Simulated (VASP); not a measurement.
# Hg (P2_1/m) in VASP: a series of runs

The runs below take Hg through single point, with PBE.

Program: VASP 6.6.1. These are calculated values, not measurements. Logs are shortened: lines on timing, memory, paths and dates and some standing lists are left out, and cuts for length are marked.

## (1) The cell of the first run

The structure is monoclinic, space group P2_1/m (No. 11). Conventional cell: a = 3.296 Å, b = 5.309 Å, c = 3.349 Å, α = 90.00°, β = 119.34°, γ = 90.00°. Within 4.2 Å of Hg (site symmetry m) lie 12 Hg at 3.19 to 3.36 Å.

## (2) Single point, PBE

INCAR reads:

```
PREC = Accurate
ENCUT = 520
EDIFF = 1E-6
ISMEAR = 0
SIGMA = 0.05
LREAL = False
LASPH = True
NELM = 100
ALGO = Fast
ISIF = 2
LWAVE = False
LCHARG = True
GGA = PE
LELF = True
LVHAR = True
NBANDS = 19
```

KPOINTS reads:

```
Automatic mesh
0
Gamma
  12 6 12
```

POSCAR reads:

```
Hg
1.0
    3.2955078389      0.0000000000      0.0000000000
    0.0000000000      5.3093488783      0.0000000000
   -1.6411917606      0.0000000000      2.9197612238
Hg
2
Direct
    0.6515596900      0.2500000000      0.8042281600
    0.3484403100      0.7500000000      0.1957718400
```

Potentials or basis: VASP PAW PBE potentials, release 64 (Hg).

Launch:

```bash
cat potpaw_PBE.64/Hg/POTCAR > POTCAR
mpirun -np 1 vasp_std > vasp.out
```

OUTCAR:

```text
PREC = Accurate
   ENCUT = 520
   EDIFF = 1E-6
   ISMEAR = 0
   LREAL = False
   LASPH = True
   NELM = 100
   ISIF = 2
   GGA = PE

 ion  position               nearest neighbor table
   1  0.652  0.250  0.804-   2 3.19   2 3.19   2 3.32   2 3.32   2 3.33   2 3.33
   2  0.348  0.750  0.196-   1 3.19   1 3.19   1 3.32   1 3.32   1 3.33   1 3.33

  LATTYP: Found a simple monoclinic cell.
 ALAT       =     3.2955078389
 B/A-ratio  =     1.6110867089
 C/A-ratio  =     1.0163548333
 COS(beta)  =    -0.4899949704

  Lattice vectors:

 A1 = (   3.2955078389,   0.0000000000,   0.0000000000)
 A2 = (   0.0000000000,   5.3093488783,   0.0000000000)
 A3 = (  -1.6411917606,   0.0000000000,   2.9197612238)

Analysis of symmetry for initial positions (statically):
=====================================================================
 Subroutine PRICEL returns:
 Original cell was already a primitive cell.

 Routine SETGRP: Setting up the symmetry group for a
 simple monoclinic supercell.

 Subroutine GETGRP returns: Found  4 space group operations
 (whereof  2 operations were pure point group operations)
 out of a pool of  4 trial point group operations.

The static configuration has the point symmetry S_2 .
 The point group associated with its full space group is C_2h.

Analysis of symmetry for dynamics (positions and initial velocities):
=====================================================================
 Subroutine PRICEL returns:
 Original cell was already a primitive cell.

 Routine SETGRP: Setting up the symmetry group for a
 simple monoclinic supercell.

 Subroutine GETGRP returns: Found  4 space group operations
 (whereof  2 operations were pure point group operations)
 out of a pool of  4 trial point group operations.

The dynamic configuration has the point symmetry S_2 .
 The point group associated with its full space group is C_2h.

 Subroutine INISYM returns: Found  4 space group operations
 (whereof  2 operations are pure point group operations),
 and found     1 'primitive' translations

----------------------------------------------------------------------------------------

                                     Primitive cell

  volume of cell :      51.0871

  direct lattice vectors                    reciprocal lattice vectors
[... 78 lines left out ...]
   PREC   = accura    normal or accurate (medium, high low for compatibility)
   ISTART =      0    job   : 0-new  1-cont  2-samecut
   ICHARG =      2    charge: 1-file 2-atom 10-const
   ISPIN  =      1    spin polarized calculation?
   LNONCOLLINEAR =      F non collinear calculations
   LSORBIT =      F    spin-orbit coupling
   LASPH  =      T    aspherical Exc in radial PAW
   ENCUT  =  520.0 eV  38.22 Ry    6.18 a.u.   6.13  9.87  6.23*2*pi/ulx,y,z
   NELM   =    100;   NELMIN=  2; NELMDL= -5     # of ELM steps
   EDIFF  = 0.1E-05   stopping-criterion for ELM
   LREAL  =      F    real-space projection
   EDIFFG = 0.1E-04   stopping-criterion for IOM
   NSW    =      0    number of steps for IOM
   IBRION =     -1    ionic relax: 0-MD 1-quasi-New 2-CG
   NFREE  =      0    steps in history (QN), initial steepest desc. (CG)
   ISIF   =      2    stress and relaxation
   ISYM   =      2    0-nonsym 1-usesym 2-fastsym
   POTIM  = 0.5000    time-step for ionic-motion
   TEBEG  =    0.0;   TEEND  =   0.0 temperature during run
   PSTRESS=    0.0 pullay stress
   NELECT =      24.0000    total number of electrons
   NUPDOWN=      -1.0000    fix difference up-down
   EMIN   =  10.00;   EMAX   =-10.00  energy-range for DOS
   EFERMI =   0.00;   METHOD = LEGACY
   ISMEAR =     0;   SIGMA  =   0.05  broadening in eV -4-tet -1-fermi 0-gaus
   EFERMI_NEDOS =   21; number of points for ismear=-14 and -15
   IALGO  =     68    algorithm
   IMIX   =      4    mixing-type and parameters
     AMIX     =   0.40;   BMIX     =  1.00
     AMIX_MAG =   1.60;   BMIX_MAG =  1.00
  volume/ion in A,a.u.               =      25.54       172.38
  Fermi-wavevector in a.u.,A,eV,Ry     =   1.272648  2.404956 22.036440  1.619633
  Thomas-Fermi vector in A             =   2.405515
   LORBIT       =      0    0 simple, 1 ext, 2 COOP (PROOUT), +10 PAW based schemes
   GGA     = PE    functional components
   LHFCALC =     F    Hartree Fock is set to
   AEXX    =    0.0000 exact exchange contribution
   IVDW    =     0    specifies the selected vdW correction
   LEPSILON=     F    determine dielectric tensor
   LRPA    =     F    only Hartree local field effects (RPA)
 non-spin polarized calculation
 RMM-DIIS sequential band-by-band and
 Gauss-broadening in eV      SIGMA  =   0.05
  energy-cutoff  :      520.00
  volume of cell :       51.09
 maximum number of plane-waves:      1394
 NGX is ok and might be reduce to    28

 number of electron      24.0000006 magnetization

 Free energy of the ion-electron system (eV)
  ---------------------------------------------------
  ext. energy  EPLUGINS =         0.00000000
  ---------------------------------------------------
  free energy    TOTEN  =        -0.28362002 eV

  energy without entropy =       -0.28254994  energy(sigma->0) =       -0.28308498

 E-fermi :   1.8463     XC(G=0): -10.4226

 val. band max:        1.8419208014   @ k =   0.5000   0.3333   0.5000
 cond. band min:       1.8489621826   @ k =   0.2500   0.0000   0.5000
 fundamental gap:      0.0070413812
 Fermi energy:         1.8463285604

 k-point     1 :       0.0000    0.0000    0.0000
  band No.  band energies     occupation
      1      -6.2772      2.00000
      2      -5.4067      2.00000
      3      -4.6326      2.00000
      4      -4.6239      2.00000
      5      -4.4799      2.00000
      6      -4.4264      2.00000
[... 505 lines left out ...]
      6      -4.4407      2.00000
[... 11 lines left out ...]
     18      13.2869      0.00000
     19      14.6944      0.00000

 [... further k-points ...]
[... 5 lines left out ...]
  --------------------------------------------------------------------------------------
  -------------------------------------------------------------------------------------
  Total        0.7784385      0.9806939      1.0081324      0.0000000      0.0000000      0.0061790
  in kB       24.4131579     30.7562304     31.6167476      0.0000000      0.0000000      0.1937855
  external PRESSURE =      28.9287120 kB  Pullay stress =       0.0000000 kB

 VOLUME and BASIS-vectors are now :
 -----------------------------------------------------------------------------
  energy-cutoff  :      520.00
  volume of cell :       51.09
      direct lattice vectors                 reciprocal lattice vectors
     3.295507839  0.000000000  0.000000000     0.303443369  0.000000000  0.170564892
     0.000000000  5.309348878  0.000000000     0.000000000  0.188347013  0.000000000
    -1.641191761  0.000000000  2.919761224     0.000000000  0.000000000  0.342493760

 POSITION                                       TOTAL-FORCE (eV/Angst)
 -----------------------------------------------------------------------------------
      0.82733      1.32734      2.34815        -0.000156     -0.000000      0.011528
      0.82699      3.98201      0.57161         0.000156      0.000000     -0.011528
 -----------------------------------------------------------------------------------
    total drift:                               -0.000000     -0.000000      0.000000

  FREE ENERGIE OF THE ION-ELECTRON SYSTEM (eV)
  ---------------------------------------------------
  free  energy   TOTEN  =        -0.2836200153 eV

  energy  without entropy=       -0.2825499399  energy(sigma->0) =       -0.28308498
```

stdout:

```text
POSCAR found type information on POSCAR Hg
 POSCAR found :  1 types and       2 ions
 scaLAPACK will be used
 LDA part: xc-table for (Slater+PW92), standard interpolation
 POSCAR, INCAR and KPOINTS ok, starting setup
 FFT: planning ... GRIDC
 FFT: planning ... GRID_SOFT
 FFT: planning ... GRID
 WAVECAR not read
 entering main loop
```

Wall time 3.2 min (1 thread of Intel Xeon Platinum 8488C (Sapphire Rapids), shared host); peak memory 0.34 GiB.

What came out:

```yaml
Free_energy: -0.2836 eV
Pressure: 2.9 GPa
Largest_force: 0.012 eV/Å
Band_gap_on_the_k_mesh: zero (bands 12 and 13 overlap by 1.20 eV)
```

Forces in eV/Å, atoms in the order of the input:
```
Hg   0.000  0.000  0.012
Hg   0.000  0.000 -0.012
```

Levels at points of the mesh, in eV from the Fermi level:
| k point | band 8 | band 9 | band 10 | band 11 | band 12 | band 13 | band 14 | band 15 | band 16 | band 17 |
| --- | --- | --- | --- | --- | --- | --- | --- | --- | --- | --- |
| (0.00, 0.00, 0.00) | -6.24 | -6.03 | -5.63 | -5.44 | -1.21 | -0.85 | 11.22 | 12.40 | 13.22 | 13.94 |
| (0.50, 0.00, 0.00) | -5.49 | -5.42 | -5.42 | -2.24 | -1.78 | 2.80 | 3.38 | 4.08 | 6.75 | 7.50 |
| (0.00, 0.50, 0.00) | -5.98 | -5.75 | -5.75 | -5.68 | -5.68 | 6.95 | 6.95 | 12.78 | 12.78 | 13.05 |
| (0.50, 0.50, 0.00) | -5.56 | -5.43 | -5.43 | -1.14 | -1.14 | 0.18 | 0.18 | 8.72 | 8.72 | 9.97 |
| (0.00, 0.00, 0.50) | -5.55 | -5.44 | -5.41 | -2.35 | -2.13 | 2.83 | 3.28 | 4.62 | 6.56 | 7.15 |
| (0.50, 0.00, 0.50) | -5.49 | -5.43 | -5.42 | -2.22 | -1.77 | 2.82 | 3.39 | 4.12 | 6.70 | 7.50 |
| (0.00, 0.50, 0.50) | -5.47 | -5.44 | -5.44 | -1.05 | -1.05 | -0.26 | -0.26 | 9.25 | 9.25 | 9.76 |
| (0.50, 0.50, 0.50) | -5.55 | -5.43 | -5.43 | -1.11 | -1.11 | 0.19 | 0.19 | 8.66 | 8.66 | 9.97 |

Caveat: spin-orbit coupling is left out, which moves the levels of the heavy elements.

(Continued in part 2 of 2.)

The gap in the log of VASP goes by the Fermi energy; the results here count the filled bands.